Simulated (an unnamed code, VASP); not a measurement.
## Ge: VASP beside the unnamed code

```
CELL_PARAMETERS angstrom
3.91918 0.00000 0.00000
-1.95959 3.39411 0.00000
0.00000 0.00000 25.60002
ATOMIC_POSITIONS crystal
Ge 0.00000 0.00000 0.04688
Ge 0.00000 0.00000 0.54688
Ge 0.00000 0.00000 0.45312
Ge 0.00000 0.00000 0.95312
Ge 0.33333 0.66667 0.07813
Ge 0.66667 0.33333 0.57813
Ge 0.33333 0.66667 0.42187
Ge 0.66667 0.33333 0.92187
Ge 0.33333 0.66667 0.17188
Ge 0.66667 0.33333 0.67188
Ge 0.33333 0.66667 0.32812
Ge 0.66667 0.33333 0.82812
Ge 0.33333 0.66667 0.79688
Ge 0.66667 0.33333 0.29688
Ge 0.33333 0.66667 0.70312
Ge 0.66667 0.33333 0.20312
```

Alike in both runs: task single point; functional PBE; k mesh 6 × 6 × 1; occupations gaussian, width 0.1 eV; no spin polarisation.

|  | VASP | unnamed code |
| --- | --- | --- |
| version | VASP 6.6.1 | unnamed code |
| potentials or method | VASP PAW PBE potentials, release 64 (Ge_d) | scalar-relativistic, plane waves, PAW |
| plane-wave cutoff (eV) | 520 | 420 |
| valence electrons in the cell | 224 | 224 |

```tsv
	VASP	unnamed code	unnamed code less VASP
gap on the k mesh at the Fermi level (eV)	0.24	0.23	-0.005
least direct gap on the mesh (eV)	0.24	0.23	-0.005
pressure (GPa)	8.8	8.9	+0.09
traceless stress, the component that is largest in VASP (GPa)	0.07	0.08	+0.006
rms of the force components (eV/Å)	0.038	0.038	0.0000
```

Atom by atom the forces differ by 0.000 eV/Å (rms over components).

Time and hardware:

|  | VASP | unnamed code |
| --- | --- | --- |
| wall time | not given | 22 s |
| run on | 1 core | 1 thread |
| processor | Intel Xeon Platinum 8259CL (Skylake/Cascade Lake) | Arm Neoverse V1 |
| launch command | `mpirun -np 1 vasp_std > vasp.out` | `dft run input.yaml --threads 1 --pin off --max-ram 2560MiB --backend cpu --events-out ev --progress --plain --runs-dir out` |

Each run was timed once on a host shared with other jobs, which can slow it. A time includes anything else that the run computed. The unnamed code was a development build.
